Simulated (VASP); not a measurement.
# TaS2 in VASP: settings compared

Aim: see how the results for TaS2 move with the level of theory and the settings. Levels: PBE, r2SCAN0. Tasks: single point.

All numbers are computed with VASP 6.6.1; they aren't measurements. Logs are shortened: lines on timing, memory, paths and dates and some standing lists are left out, and cuts for length are marked.

## 1. The cell of the first run

The typed cell holds 3 atoms: a = 3.350 Å, b = 3.350 Å, c = 5.860 Å, α = 90.00°, β = 90.00°, γ = 120.00°.

## 2. Single point, PBE (atoms moved at random)

Input file INCAR:

```
PREC = Accurate
ENCUT = 520
EDIFF = 1E-7
ISMEAR = 0
SIGMA = 0.02
LREAL = F
LASPH = T
ALGO = Normal
NELM = 100
ISIF = 2
LWAVE = F
LCHARG = F
```

Input file KPOINTS:

```
k-points
0
Gamma
  8 8 4
```

Input file POSCAR:

```
TaS2
1.0
    3.3500000000      0.0000000000      0.0000000000
   -1.6750000000      2.9011851027      0.0000000000
    0.0000000000      0.0000000000      5.8600000000
Ta S
1 2
Direct
   -0.0009970000      0.0045120000      0.0004600000
    0.6642250000      0.3284860000      0.7504020000
    0.3468120000      0.6762980000      0.2520700000
```

Potentials or basis: VASP PAW PBE potentials, release 64 (Ta_pv, S).

The run is started by

```
cat potpaw_PBE.64/Ta_pv/POTCAR potpaw_PBE.64/S/POTCAR > POTCAR
mpirun -np 1 vasp_std > vasp.out
```

OUTCAR:

```text
PREC = Accurate
   ENCUT = 520
   EDIFF = 1E-7
   ISMEAR = 0
   LREAL = F
   LASPH = T
   NELM = 100
   ISIF = 2

 Found    132 irreducible k-points:

 Following reciprocal coordinates:
            Coordinates               Weight
  0.000000  0.000000  0.000000      1.000000
  0.125000  0.000000  0.000000      2.000000
  0.000000  0.125000  0.000000      2.000000
 -0.125000  0.125000  0.000000      2.000000
  0.250000  0.000000  0.000000      2.000000
  0.000000  0.250000  0.000000      2.000000
   k-points           NKPTS =    132   k-points in BZ     NKDIM =    132   number of bands    NBANDS=     15
   number of dos      NEDOS =    301   number of ions     NIONS =      3
   total plane-waves  NPLWV =  37632
   dimension x,y,z NGX =    28 NGY =   28 NGZ =   48
   dimension x,y,z NGXF=    56 NGYF=   56 NGZF=   96
   ions per type =               1   2
   NGX,Y,Z   is equivalent  to a cutoff of  13.90, 13.90, 13.62 a.u.
   NGXF,Y,Z  is equivalent  to a cutoff of  27.79, 27.79, 27.23 a.u.
 SYSTEM =  unknown system
   PREC   = accura    normal or accurate (medium, high low for compatibility)
   ISTART =      0    job   : 0-new  1-cont  2-samecut
   ICHARG =      2    charge: 1-file 2-atom 10-const
   ISPIN  =      1    spin polarized calculation?
   LNONCOLLINEAR =      F non collinear calculations
   LSORBIT =      F    spin-orbit coupling
   LASPH  =      T    aspherical Exc in radial PAW
   ENCUT  =  520.0 eV  38.22 Ry    6.18 a.u.   6.23  6.23 10.90*2*pi/ulx,y,z
   NELM   =    100;   NELMIN=  2; NELMDL= -5     # of ELM steps
   EDIFF  = 0.1E-06   stopping-criterion for ELM
   LREAL  =      F    real-space projection
   EDIFFG = 0.1E-05   stopping-criterion for IOM
   NSW    =      0    number of steps for IOM
   IBRION =     -1    ionic relax: 0-MD 1-quasi-New 2-CG
   NFREE  =      0    steps in history (QN), initial steepest desc. (CG)
   ISIF   =      2    stress and relaxation
   ISYM   =      2    0-nonsym 1-usesym 2-fastsym
   POTIM  = 0.5000    time-step for ionic-motion
   TEBEG  =    0.0;   TEEND  =   0.0 temperature during run

   SCALEE = 1.0000    scale energy and forces
   PSTRESS=    0.0 pullay stress
   NELECT =      23.0000    total number of electrons
   NUPDOWN=      -1.0000    fix difference up-down
   EMIN   =  10.00;   EMAX   =-10.00  energy-range for DOS
   EFERMI =   0.00;   METHOD = LEGACY
   ISMEAR =     0;   SIGMA  =   0.02  broadening in eV -4-tet -1-fermi 0-gaus
   EFERMI_NEDOS =   21; number of points for ismear=-14 and -15
   IALGO  =     38    algorithm
   IMIX   =      4    mixing-type and parameters
     AMIX     =   0.40;   BMIX     =  1.00
     AMIX_MAG =   1.60;   BMIX_MAG =  1.00
  volume/ion in A,a.u.               =      18.98       128.11
  Fermi-wavevector in a.u.,A,eV,Ry     =   1.210073  2.286706 19.922686  1.464276
  Thomas-Fermi vector in A             =   2.345631
   LORBIT       =      0    0 simple, 1 ext, 2 COOP (PROOUT), +10 PAW based schemes
   GGA     = PE    functional components
   LHFCALC =     F    Hartree Fock is set to
   AEXX    =    0.0000 exact exchange contribution
   IVDW    =     0    specifies the selected vdW correction
   LEPSILON=     F    determine dielectric tensor
   LRPA    =     F    only Hartree local field effects (RPA)

   CSHIFT  =0.1000    complex shift for real part using Kramers Kronig

   OMEGAMAX=  -1.0    maximum frequency
 non-spin polarized calculation
 Gauss-broadening in eV      SIGMA  =   0.02
  energy-cutoff  :      520.00
  volume of cell :       56.95
 maximum number of plane-waves:      1569
 NGX is ok and might be reduce to    28
   NGX = 13   NGY = 13   NGZ = 21

 number of electron      23.0000001 magnetization

 Free energy of the ion-electron system (eV)
  ---------------------------------------------------
  ext. energy  EPLUGINS =         0.00000000
  ---------------------------------------------------
  free energy    TOTEN  =       -23.00210809 eV

  energy without entropy =      -23.00121802  energy(sigma->0) =      -23.00166306

 E-fermi :   5.7121     XC(G=0): -10.5233

 val. band max:        5.7114845589   @ k =  -0.3750   0.2500   0.5000
 cond. band min:       5.7125051811   @ k =   0.1250   0.5000   0.2500
 fundamental gap:      0.0010206222
 Fermi energy:         5.7120695423

 k-point     1 :       0.0000    0.0000    0.0000
  band No.  band energies     occupation
      1     -29.6040      2.00000
      2     -29.5691      2.00000
      3     -29.5566      2.00000
      4      -9.4727      2.00000
      5      -7.3994      2.00000
      6      -1.3258      2.00000
      7       1.4061      2.00000
      8       1.4632      2.00000
      9       4.3315      2.00000
     10       4.8407      2.00000
     11       4.8815      2.00000
     12       5.6987      1.65712
     13       5.7668      0.00011
     14       5.9445      0.00000
     15       9.6528      0.00000

 k-point     2 :       0.1250    0.0000    0.0000
  band No.  band energies     occupation
      1     -29.6235      2.00000
      2     -29.5854      2.00000
      3     -29.5676      2.00000
      4      -9.2286      2.00000
      5      -7.4141      2.00000
      6      -1.0338      2.00000
      7       1.0622      2.00000
      8       1.5922      2.00000
      9       3.3505      2.00000
     10       4.1244      2.00000
     11       4.4359      2.00000
     12       5.6649      1.99915
     13       6.4606      0.00000
     14       6.5834      0.00000
     15       9.4115      0.00000

 k-point     3 :       0.0000    0.1250    0.0000
  band No.  band energies     occupation
      1     -29.6192      2.00000
      2     -29.5874      2.00000
      3     -29.5695      2.00000
      4      -9.2339      2.00000
      5      -7.4063      2.00000
      6      -1.0395      2.00000
      7       1.0918      2.00000
      8       1.5252      2.00000
      9       3.4033      2.00000
     10       4.1318      2.00000
     11       4.4290      2.00000
     12       5.6524      1.99998
     13       6.4448      0.00000
     14       6.5645      0.00000
     15       9.3355      0.00000

 k-point     4 :      -0.1250    0.1250    0.0000
  band No.  band energies     occupation
      1     -29.6153      2.00000
      2     -29.5993      2.00000
      3     -29.5617      2.00000
      4      -9.2316      2.00000
      5      -7.4098      2.00000
      6      -1.0369      2.00000
      7       1.0776      2.00000
      8       1.5557      2.00000
      9       3.3838      2.00000
     10       4.1208      2.00000
     11       4.4326      2.00000
     12       5.6645      1.99923
     13       6.4936      0.00000
     14       6.5260      0.00000
     15       9.3609      0.00000

 k-point     5 :       0.2500    0.0000    0.0000
  band No.  band energies     occupation
      1     -29.7255      2.00000
      2     -29.6016      2.00000
      3     -29.5606      2.00000
      4      -8.5862      2.00000
      5      -7.4442      2.00000
      6      -0.2961      2.00000
      7       0.6405      2.00000
      8       1.3385      2.00000
      9       1.7946      2.00000
     10       3.4567      2.00000
     11       3.8582      2.00000
     12       5.2283      2.00000
     13       7.2564      0.00000
     14       7.3280      0.00000
     15       9.9853      0.00000

 k-point     6 :       0.0000    0.2500    0.0000
  band No.  band energies     occupation
      1     -29.7182      2.00000
      2     -29.6088      2.00000
      3     -29.5593      2.00000
      4      -8.6101      2.00000
      5      -7.4133      2.00000
      6      -0.3290      2.00000
      7       0.6491      2.00000
      8       1.3921      2.00000
      9       1.6898      2.00000
     10       3.4953      2.00000
     11       3.8448      2.00000
     12       5.2523      2.00000
     13       7.2293      0.00000
     14       7.3130      0.00000
     15       9.9852      0.00000

 [... further k-points ...]

------------------------ aborting loop because EDIFF is reached ----------------------------------------

  FORCE on cell =-STRESS in cart. coord.  units (eV):
  Direction    XX          YY          ZZ          XY          YZ          ZX
  --------------------------------------------------------------------------------------
  -------------------------------------------------------------------------------------
  Total        2.8784723      2.2189784      4.1787117      0.2089067     -0.4306045     -0.2890921
  in kB       80.9757133     62.4231671    117.5533831      5.8768570    -12.1135459     -8.1325908
  external PRESSURE =      86.9840878 kB  Pullay stress =       0.0000000 kB

 VOLUME and BASIS-vectors are now :
 -----------------------------------------------------------------------------
  energy-cutoff  :      520.00
  volume of cell :       56.95
      direct lattice vectors                 reciprocal lattice vectors
     3.350000000  0.000000000  0.000000000     0.298507463  0.172343364  0.000000000
    -1.675000000  2.901185103  0.000000000     0.000000000  0.344686728  0.000000000
     0.000000000  0.000000000  5.860000000     0.000000000  0.000000000  0.170648464

 POSITION                                       TOTAL-FORCE (eV/Angst)
 -----------------------------------------------------------------------------------
      3.33910      0.01309      0.00270         0.292968     -0.057216      0.107770
      1.67494      0.95300      4.39736        -0.040635      0.187462     -1.225321
      0.02902      1.96207      1.47713        -0.252332     -0.130246      1.117550
 -----------------------------------------------------------------------------------
    total drift:                               -0.000112      0.000069     -0.000071

  FREE ENERGIE OF THE ION-ELECTRON SYSTEM (eV)
  ---------------------------------------------------
  free  energy   TOTEN  =       -23.0021080931 eV

  energy  without entropy=      -23.0012180189  energy(sigma->0) =      -23.00166306
```

Wall time 3.3 min (1 thread of AMD EPYC 7R43 (Zen 3), shared host); peak memory 0.23 GiB.

What came out:

* Free energy: -23.0021 eV
* Pressure: 8.7 GPa
* Largest force: 1.240 eV/Å
* Band gap on the k mesh: zero (an odd number of electrons rules out a gap without spin polarisation)

Forces on the atoms (eV/Å):
```
Ta   0.293 -0.057  0.108
S   -0.041  0.187 -1.225
S   -0.252 -0.130  1.118
```

Caveat: the cell differs from its parent crystal (atoms moved at random); the cell stands under pressure; spin-orbit coupling is left out, which moves the levels of the heavy elements.

## 3. Single point, r2SCAN0, collinear spin

Input file POSCAR:

```
TaS2
1.0
    3.3500000000      0.0000000000      0.0000000000
   -1.6750000000      2.9011851027      0.0000000000
    0.0000000000      0.0000000000      5.8600000000
Ta S
1 2
Direct
    0.0000000000      0.0000000000      0.0000000000
    0.6666666667      0.3333333333      0.7500000000
    0.3333333333      0.6666666667      0.2500000000
```

Input file INCAR.step1:

```
PREC     = Accurate       # precision mode
ENCUT    = 440            # plane-wave cutoff, eV
EDIFF    = 1E-5           # SCF threshold, eV
ISMEAR   = 0              # smearing method
SIGMA    = 0.01           # smearing width, eV
LREAL    = F              # projectors in reciprocal space
LASPH    = T              # aspherical terms in the spheres
NELM     = 200            # most SCF steps
ALGO     = Normal         # electronic algorithm
ISIF     = 2              # what is computed and relaxed
LWAVE    = T              # write WAVECAR
LCHARG   = F              # write CHGCAR
ISPIN    = 2              # spin polarisation
MAGMOM   = 0.5 0 0        # initial moments
LORBIT   = 11             # projections on sites
LMAXMIX  = 4              # l up to which the mixer works
NBANDS   = 22             # bands
GGA      = PE             # functional
GGA_COMPAT= F
```

Input file INCAR.step2:

```
PREC     = Accurate       # precision mode
ENCUT    = 440            # plane-wave cutoff, eV
EDIFF    = 1E-6           # SCF threshold, eV
ISMEAR   = 0              # smearing method
SIGMA    = 0.01           # smearing width, eV
LREAL    = F              # projectors in reciprocal space
LASPH    = T              # aspherical terms in the spheres
NELM     = 200            # most SCF steps
ALGO     = Normal         # electronic algorithm
ISIF     = 2              # what is computed and relaxed
LWAVE    = F              # write WAVECAR
LCHARG   = F              # write CHGCAR
ISPIN    = 2              # spin polarisation
MAGMOM   = 0.5 0 0        # initial moments
LORBIT   = 11             # projections on sites
LMAXMIX  = 4              # l up to which the mixer works
METAGGA  = R2SCAN         # meta-GGA
LHFCALC  = T              # exact exchange
AEXX     = 0.25           # exact-exchange fraction
LMIXTAU  = T            
PRECFOCK = Normal       
NBANDS   = 22             # bands
ISTART   = 1            
GGA_COMPAT= F
```

Input file KPOINTS:

```
regular mesh
0
Gamma
  5 5 3
```

Potentials or basis: VASP PAW PBE potentials, release 64 (Ta_pv, S).

The run is started by

```
cat potpaw_PBE.64/Ta_pv/POTCAR potpaw_PBE.64/S/POTCAR > POTCAR
cp INCAR.step1 INCAR
mpirun -np 1 vasp_std > vasp.out
cp INCAR.step2 INCAR
mpirun -np 1 vasp_std > vasp.out
```

Run time: 88 min. Hardware: 1 thread of Intel Xeon 8259CL, shared host; peak memory 0.22 GiB.

It converged, with:

| Item | Value |
| --- | --- |
| Free energy | -63.6067 eV |
| Pressure | 5.8 GPa |
| Largest force | 0.683 eV/Å |
| Net moment | 0.04 μB per cell |
| Site moments | Ta +0.04; S -0.01 μB |
| Valence electrons inside the program's atomic spheres | Ta 8.84; S 3.79 |

Forces in eV/Å, atoms in the order of the input:
```
Ta   0.000  0.000  0.000
S    0.000  0.000 -0.683
S    0.000  0.000  0.683
```

Stress tensor (GPa, compression positive):
```
5.02 0.00 0.00
0.00 5.02 0.00
0.00 0.00 7.25
```

Levels at points of the mesh, in eV from the Fermi level:
Spin up:
| k point | band 9 | band 10 | band 11 | band 12 | band 13 | band 14 | band 15 | band 16 |
| --- | --- | --- | --- | --- | --- | --- | --- | --- |
| (0.00, 0.00, 0.00) | -2.37 | -1.68 | -1.68 | 0.20 | 0.30 | 0.84 | 5.05 | 5.06 |
Spin down:
| k point | band 8 | band 9 | band 10 | band 11 | band 12 | band 13 | band 14 | band 15 |
| --- | --- | --- | --- | --- | --- | --- | --- | --- |
| (0.00, 0.00, 0.00) | -5.69 | -2.38 | -1.69 | -1.69 | 0.48 | 0.49 | 0.83 | 5.06 |

Caveat: the k points lie up to 0.43 Å⁻¹ apart; the PAW data sets were made with another functional, which shifts forces and pressure a little; spin-orbit coupling is left out, which moves the levels of the heavy elements.
